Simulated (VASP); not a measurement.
# Sn2O3 (Pn-3m) in VASP: further runs, part 2 of 3

VASP 6.6.1.

### 3 Single point, PBE

This run uses another cell than the first one, of 15.08 Å³/atom.

The input, INCAR:

```
SYSTEM = Sn2O3
ALGO     = Normal         ! electronic algorithm
EDIFF    = 1E-6           ! SCF threshold, eV
ENCUT    = 520            ! plane-wave cutoff, eV
GGA      = PE             ! functional
ISIF     = 2              ! what is computed and relaxed
ISMEAR   = -1             ! smearing method
LASPH    = .True.         ! aspherical terms in the spheres
LCHARG   = .True.         ! write CHGCAR
LELF     = .True.         ! ELF
LREAL    = .False.        ! projectors in reciprocal space
LVHAR    = .True.       
LWAVE    = .False.        ! write WAVECAR
NBANDS   = 57             ! bands
NELM     = 100            ! most SCF steps
PREC     = Accurate       ! precision mode
SIGMA    = 0.06122561905347299 ! smearing width, eV
```

The input, KPOINTS:

```
k-points
0
Gamma
  7 7 7
  0 0 0
```

The input, POSCAR:

```
Sn2O3
1.0
    5.3226862329      0.0000000000      0.0000000000
    0.0000000000      5.3226862329      0.0000000000
    0.0000000000      0.0000000000      5.3226862329
Sn O
4 6
Direct
    0.2500000000      0.2500000000      0.2500000000
    0.7500000000      0.7500000000      0.2500000000
    0.7500000000      0.2500000000      0.7500000000
    0.2500000000      0.7500000000      0.7500000000
    0.5000000000      0.0000000000      0.0000000000
    0.0000000000      0.5000000000      0.0000000000
    0.0000000000      0.0000000000      0.5000000000
    0.5000000000      0.5000000000      0.0000000000
    0.5000000000      0.0000000000      0.5000000000
    0.0000000000      0.5000000000      0.5000000000
```

Potentials or basis: VASP PAW PBE potentials, release 64 (Sn_d, O).

Started as:

```sh
> cat potpaw_PBE.64/Sn_d/POTCAR potpaw_PBE.64/O/POTCAR > POTCAR
> mpirun -np 1 vasp_std > vasp.out
```

OUTCAR:

```text
SYSTEM = Sn2O3
   EDIFF = 1E-6
   ENCUT = 520
   GGA = PE
   ISIF = 2
   ISMEAR = -1
   LASPH = .True.
   LREAL = .False.
   NELM = 100
   PREC = Accurate

 ion  position               nearest neighbor table
   1  0.250  0.250  0.250-   5 2.30   6 2.30   7 2.30   8 2.30   9 2.30  10 2.30
   2  0.750  0.750  0.250-   5 2.30   6 2.30   7 2.30   8 2.30   9 2.30  10 2.30
   3  0.750  0.250  0.750-   5 2.30   6 2.30   7 2.30   8 2.30   9 2.30  10 2.30
   4  0.250  0.750  0.750-   5 2.30   6 2.30   7 2.30   8 2.30   9 2.30  10 2.30
   5  0.500  0.000  0.000-   1 2.30   2 2.30   3 2.30   4 2.30
   6  0.000  0.500  0.000-   1 2.30   2 2.30   3 2.30   4 2.30
   7  0.000  0.000  0.500-   1 2.30   2 2.30   3 2.30   4 2.30
   8  0.500  0.500  0.000-   1 2.30   2 2.30   3 2.30   4 2.30
   9  0.500  0.000  0.500-   1 2.30   2 2.30   3 2.30   4 2.30
  10  0.000  0.500  0.500-   1 2.30   2 2.30   3 2.30   4 2.30

  LATTYP: Found a simple cubic cell.
 ALAT       =     5.3226862329

  Lattice vectors:

 A1 = (   5.3226862329,   0.0000000000,   0.0000000000)
 A2 = (   0.0000000000,   5.3226862329,   0.0000000000)
 A3 = (   0.0000000000,   0.0000000000,   5.3226862329)

Analysis of symmetry for initial positions (statically):
=====================================================================
 Subroutine PRICEL returns:
 Original cell was already a primitive cell.

 Routine SETGRP: Setting up the symmetry group for a
 simple cubic supercell.

 Subroutine GETGRP returns: Found 48 space group operations
 (whereof 24 operations were pure point group operations)
 out of a pool of 48 trial point group operations.

The static configuration has the point symmetry T_d .
 The point group associated with its full space group is O_h .

Analysis of symmetry for dynamics (positions and initial velocities):
=====================================================================
 Subroutine PRICEL returns:
 Original cell was already a primitive cell.

 Routine SETGRP: Setting up the symmetry group for a
 simple cubic supercell.

 Subroutine GETGRP returns: Found 48 space group operations
 (whereof 24 operations were pure point group operations)
 out of a pool of 48 trial point group operations.

The dynamic configuration has the point symmetry T_d .
 The point group associated with its full space group is O_h .

 Subroutine INISYM returns: Found 48 space group operations
 (whereof 24 operations are pure point group operations),
 and found     1 'primitive' translations

----------------------------------------------------------------------------------------

                                     Primitive cell

  volume of cell :     150.7970

  direct lattice vectors                    reciprocal lattice vectors
     5.322686233  0.000000000  0.000000000     0.187875061  0.000000000  0.000000000
     0.000000000  5.322686233  0.000000000     0.000000000  0.187875061  0.000000000
     0.000000000  0.000000000  5.322686233     0.000000000  0.000000000  0.187875061

[... 56 lines left out ...]
  0.000000  0.000000  0.000000      1.000000
  0.142857  0.000000  0.000000      6.000000
  0.285714  0.000000  0.000000      6.000000
  0.428571  0.000000  0.000000      6.000000
  0.142857  0.142857  0.000000     12.000000
  0.285714  0.142857  0.000000     24.000000
[... 12 lines left out ...]
  0.428571  0.428571  0.285714     24.000000
  0.428571  0.428571  0.428571      8.000000
   k-points           NKPTS =     20   k-points in BZ     NKDIM =     20   number of bands    NBANDS=     57
   number of dos      NEDOS =    301   number of ions     NIONS =     10
   total plane-waves  NPLWV =  64000
   dimension x,y,z NGX =    40 NGY =   40 NGZ =   40
   dimension x,y,z NGXF=    80 NGYF=   80 NGZF=   80
   ions per type =               4   6
   NGX,Y,Z   is equivalent  to a cutoff of  12.49, 12.49, 12.49 a.u.
   NGXF,Y,Z  is equivalent  to a cutoff of  24.99, 24.99, 24.99 a.u.
 SYSTEM =  Sn2O3
   PREC   = accura    normal or accurate (medium, high low for compatibility)
   ISTART =      0    job   : 0-new  1-cont  2-samecut
   ICHARG =      2    charge: 1-file 2-atom 10-const
   ISPIN  =      1    spin polarized calculation?
   LNONCOLLINEAR =      F non collinear calculations
   LSORBIT =      F    spin-orbit coupling
   LASPH  =      T    aspherical Exc in radial PAW
   ENCUT  =  520.0 eV  38.22 Ry    6.18 a.u.   9.90  9.90  9.90*2*pi/ulx,y,z
   NELM   =    100;   NELMIN=  2; NELMDL= -5     # of ELM steps
   EDIFF  = 0.1E-05   stopping-criterion for ELM
   LREAL  =      F    real-space projection
   EDIFFG = 0.1E-04   stopping-criterion for IOM
   NSW    =      0    number of steps for IOM
   IBRION =     -1    ionic relax: 0-MD 1-quasi-New 2-CG
   NFREE  =      0    steps in history (QN), initial steepest desc. (CG)
   ISIF   =      2    stress and relaxation
   ISYM   =      2    0-nonsym 1-usesym 2-fastsym
   POTIM  = 0.5000    time-step for ionic-motion
   TEBEG  =    0.0;   TEEND  =   0.0 temperature during run
   PSTRESS=    0.0 pullay stress
   NELECT =      92.0000    total number of electrons
   NUPDOWN=      -1.0000    fix difference up-down
   EMIN   =  10.00;   EMAX   =-10.00  energy-range for DOS
   EFERMI =   0.00;   METHOD = LEGACY
   ISMEAR =    -1;   SIGMA  =   0.06  broadening in eV -4-tet -1-fermi 0-gaus
   EFERMI_NEDOS =   21; number of points for ismear=-14 and -15
   IALGO  =     38    algorithm
   IMIX   =      4    mixing-type and parameters
     AMIX     =   0.40;   BMIX     =  1.00
     AMIX_MAG =   1.60;   BMIX_MAG =  1.00
  volume/ion in A,a.u.               =      15.08       101.76
  Fermi-wavevector in a.u.,A,eV,Ry     =   1.388481  2.623848 26.230389  1.927879
  Thomas-Fermi vector in A             =   2.512603
   LORBIT       =      0    0 simple, 1 ext, 2 COOP (PROOUT), +10 PAW based schemes
   GGA     = PE    functional components
   LHFCALC =     F    Hartree Fock is set to
   AEXX    =    0.0000 exact exchange contribution
   IVDW    =     0    specifies the selected vdW correction
   LEPSILON=     F    determine dielectric tensor
   LRPA    =     F    only Hartree local field effects (RPA)
 non-spin polarized calculation
  energy-cutoff  :      520.00
  volume of cell :      150.80
 maximum number of plane-waves:      4072
 NGX is ok and might be reduce to    40

 number of electron      92.0000032 magnetization

 Free energy of the ion-electron system (eV)
  ---------------------------------------------------
  ext. energy  EPLUGINS =         0.00000000
  ---------------------------------------------------
  free energy    TOTEN  =       -54.85548238 eV

  energy without entropy =      -54.81188707  energy(sigma->0) =      -54.83368472

 E-fermi :   7.2859     XC(G=0): -10.5593

 val. band max:        7.2761908082   @ k =   0.4286   0.4286   0.2857
 cond. band min:       7.2964843252   @ k =   0.2857   0.2857   0.0000
 fundamental gap:      0.0202935170
 Fermi energy:         7.2858981113

 k-point     1 :       0.0000    0.0000    0.0000
  band No.  band energies     occupation
      1     -15.2177      2.00000
      2     -15.2177      2.00000
      3     -15.0769      2.00000
      4     -14.9134      2.00000
      5     -14.9134      2.00000
      6     -14.9134      2.00000
[... 1189 lines left out ...]
     56      14.5056      0.00000
     57      14.5164      0.00000

------------------------ aborting loop because EDIFF is reached ----------------------------------------

  FORCE on cell =-STRESS in cart. coord.  units (eV):
  Direction    XX          YY          ZZ          XY          YZ          ZX
  --------------------------------------------------------------------------------------
  -------------------------------------------------------------------------------------
  Total       -3.4862393     -3.4862393     -3.4862393     -0.0000000     -0.0000000      0.0000000
  in kB      -37.0403580    -37.0403580    -37.0403580     -0.0000000     -0.0000000      0.0000000
  external PRESSURE =     -37.0403580 kB  Pullay stress =       0.0000000 kB

 VOLUME and BASIS-vectors are now :
 -----------------------------------------------------------------------------
  energy-cutoff  :      520.00
  volume of cell :      150.80
      direct lattice vectors                 reciprocal lattice vectors
     5.322686233  0.000000000  0.000000000     0.187875061  0.000000000  0.000000000
     0.000000000  5.322686233  0.000000000     0.000000000  0.187875061  0.000000000
     0.000000000  0.000000000  5.322686233     0.000000000  0.000000000  0.187875061

 POSITION                                       TOTAL-FORCE (eV/Angst)
 -----------------------------------------------------------------------------------
      1.33067      1.33067      1.33067        -0.000000     -0.000000     -0.000000
      3.99201      3.99201      1.33067        -0.000000      0.000000      0.000000
      3.99201      1.33067      3.99201         0.000000      0.000000     -0.000000
      1.33067      3.99201      3.99201        -0.000000     -0.000000      0.000000
      2.66134      0.00000      0.00000        -0.000000     -0.000000      0.000000
      0.00000      2.66134      0.00000        -0.000000     -0.000000      0.000000
      0.00000      0.00000      2.66134        -0.000000      0.000000      0.000000
      2.66134      2.66134      0.00000        -0.000000     -0.000000      0.000000
      2.66134      0.00000      2.66134        -0.000000      0.000000      0.000000
      0.00000      2.66134      2.66134        -0.000000      0.000000      0.000000
 -----------------------------------------------------------------------------------
    total drift:                               -0.000000      0.000000     -0.000000

  FREE ENERGIE OF THE ION-ELECTRON SYSTEM (eV)
  ---------------------------------------------------
  free  energy   TOTEN  =       -54.8554823770 eV

  energy  without entropy=      -54.8118870660  energy(sigma->0) =      -54.83368472
```

Wall time 2.2 min (1 thread of Intel Xeon Platinum 8559C (Emerald Rapids), shared host); peak memory 0.29 GiB.

Results:

* Free energy: -54.8555 eV
* Pressure: -3.7 GPa
* Band gap on the k mesh: zero (bands 46 and 47 overlap by 0.06 eV)

Levels at points of the mesh, in eV from the Fermi level:
```tsv
k point	band 44	band 45	band 46	band 47	band 48	band 49
(0.00, 0.00, 0.00)	-2.04	-2.04	-1.91	0.33	0.33	0.33
```

Caveat: the cell stands under tension; semilocal functionals underestimate gaps, and a narrow one can read as zero; spin-orbit coupling is left out, which moves the levels of the heavy elements.

### 4 Single point, PBE

This run uses another cell than the first one, of 14.21 Å³/atom.

The input, INCAR:

```
SYSTEM = Sn2O3
PREC     = Accurate       ! precision mode
ENCUT    = 520            ! plane-wave cutoff, eV
EDIFF    = 1E-6           ! SCF threshold, eV
ISMEAR   = -1             ! smearing method
SIGMA    = 0.06122561905347299 ! smearing width, eV
LREAL    = .FALSE.        ! projectors in reciprocal space
LASPH    = .TRUE.         ! aspherical terms in the spheres
NELM     = 80             ! most SCF steps
ALGO     = Normal         ! electronic algorithm
ISIF     = 2              ! what is computed and relaxed
LWAVE    = .FALSE.        ! write WAVECAR
LCHARG   = .FALSE.        ! write CHGCAR
GGA      = PE             ! functional
NBANDS   = 57             ! bands
```

The input, KPOINTS:

```
Automatic mesh
0
G
  11 11 11
  0 0 0
```

Changes to POSCAR since step 3:

```diff
@@ -2,5 +2,5 @@
 1.0
-    5.3226862329      0.0000000000      0.0000000000
-    0.0000000000      5.3226862329      0.0000000000
-    0.0000000000      0.0000000000      5.3226862329
+    5.2182928078      0.0000000000      0.0000000000
+    0.0000000000      5.2182928078      0.0000000000
+    0.0000000000      0.0000000000      5.2182928078
 Sn O
```

Potentials or basis: VASP PAW PBE potentials, release 64 (Sn_d, O).

Started as:

```sh
> cat potpaw_PBE.64/Sn_d/POTCAR potpaw_PBE.64/O/POTCAR > POTCAR
> mpirun -np 1 vasp_std > vasp.out
```

OUTCAR:

```text
SYSTEM = Sn2O3
   PREC = Accurate
   ENCUT = 520
   EDIFF = 1E-6
   ISMEAR = -1
   LREAL = .FALSE.
   LASPH = .TRUE.
   NELM = 80
   ISIF = 2
   GGA = PE

 ion  position               nearest neighbor table
   1  0.250  0.250  0.250-   5 2.26   6 2.26   7 2.26   8 2.26   9 2.26  10 2.26   2 3.69   3 3.69
                             4 3.69   3 3.69   4 3.69   2 3.69   4 3.69   4 3.69   2 3.69   3 3.69
   2  0.750  0.750  0.250-   5 2.26   6 2.26   7 2.26   8 2.26   9 2.26  10 2.26   1 3.69   3 3.69
                             4 3.69   3 3.69   4 3.69   1 3.69   3 3.69   3 3.69   1 3.69   4 3.69
   3  0.750  0.250  0.750-   5 2.26   6 2.26   7 2.26   8 2.26   9 2.26  10 2.26   1 3.69   2 3.69
                             4 3.69   1 3.69   2 3.69   2 3.69   4 3.69   2 3.69   1 3.69   4 3.69
[... 1670 lines left out ...]
 -----------------------------------------------------------------------------
  energy-cutoff  :      520.00
  volume of cell :      142.10
      direct lattice vectors                 reciprocal lattice vectors
     5.218292808  0.000000000  0.000000000     0.191633555  0.000000000  0.000000000
     0.000000000  5.218292808  0.000000000     0.000000000  0.191633555  0.000000000
     0.000000000  0.000000000  5.218292808     0.000000000  0.000000000  0.191633555

 POSITION                                       TOTAL-FORCE (eV/Angst)
 -----------------------------------------------------------------------------------
      1.30457      1.30457      1.30457        -0.000000     -0.000000     -0.000000
      3.91372      3.91372      1.30457         0.000000      0.000000     -0.000000
      3.91372      1.30457      3.91372        -0.000000      0.000000     -0.000000
      1.30457      3.91372      3.91372         0.000000      0.000000      0.000000
      2.60915      0.00000      0.00000         0.000000     -0.000000      0.000000
      0.00000      2.60915      0.00000         0.000000     -0.000000      0.000000
      0.00000      0.00000      2.60915         0.000000     -0.000000      0.000000
      2.60915      2.60915      0.00000        -0.000000     -0.000000      0.000000
      2.60915      0.00000      2.60915         0.000000     -0.000000      0.000000
      0.00000      2.60915      2.60915         0.000000     -0.000000      0.000000
 -----------------------------------------------------------------------------------
    total drift:                               -0.000000      0.000000     -0.000000

  FREE ENERGIE OF THE ION-ELECTRON SYSTEM (eV)
  ---------------------------------------------------
  free  energy   TOTEN  =       -54.8805043061 eV

  energy  without entropy=      -54.8424210825  energy(sigma->0) =      -54.86146269
```

OSZICAR:

```text
N       E                     dE             d eps       ncg     rms          rms(c)
DAV:   1     0.132434717945E+04    0.13243E+04   -0.43151E+04  7281   0.255E+03
DAV:   2     0.219253395094E+03   -0.11051E+04   -0.10549E+04  6512   0.759E+02
DAV:   3    -0.413571197235E+02   -0.26061E+03   -0.25087E+03  7159   0.266E+02
DAV:   4    -0.645426070449E+02   -0.23185E+02   -0.22711E+02  7570   0.844E+01
DAV:   5    -0.653435175869E+02   -0.80091E+00   -0.79841E+00  7455   0.161E+01    0.190E+01
DAV:   6    -0.547747931319E+02    0.10569E+02   -0.40903E+01  9907   0.630E+01    0.724E+00
DAV:   7    -0.549496858894E+02   -0.17489E+00   -0.52222E+00  7123   0.103E+01    0.386E+00
DAV:   8    -0.549060527275E+02    0.43633E-01   -0.80597E-01  8922   0.487E+00    0.117E+00
DAV:   9    -0.548777863091E+02    0.28266E-01   -0.13568E-01  9280   0.315E+00    0.214E-01
DAV:  10    -0.548810693896E+02   -0.32831E-02   -0.20264E-02  8022   0.112E+00    0.219E-01
DAV:  11    -0.548804259288E+02    0.64346E-03   -0.45040E-03  9799   0.495E-01    0.431E-02
DAV:  12    -0.548805172747E+02   -0.91346E-04   -0.50676E-04  7314   0.114E-01    0.453E-02
DAV:  13    -0.548805055721E+02    0.11703E-04   -0.80620E-05  9661   0.671E-02    0.983E-03
DAV:  14    -0.548805046040E+02    0.96814E-06   -0.11045E-05  7124   0.189E-02    0.211E-03
DAV:  15    -0.548805043061E+02    0.29784E-06   -0.67631E-07  4720   0.707E-03
   1 F= -.54880504E+02 E0= -.54861463E+02  d E =-.380832E-01
```

Run time: 6.9 min. Hardware: 1 thread of Intel Xeon (Emerald Rapids), shared host; peak memory 0.45 GiB.

What came out:

```
Free energy            : -54.8805 eV
Pressure               : 2.5 GPa
Band gap on the k mesh : zero (bands 46 and 47 overlap by 0.29 eV)
```

Caveat: semilocal functionals underestimate gaps, and a narrow one can read as zero; spin-orbit coupling is left out, which moves the levels of the heavy elements.

(Continued in part 3 of 3.)

The gap in the log of VASP goes by the Fermi energy; the results here count the filled bands.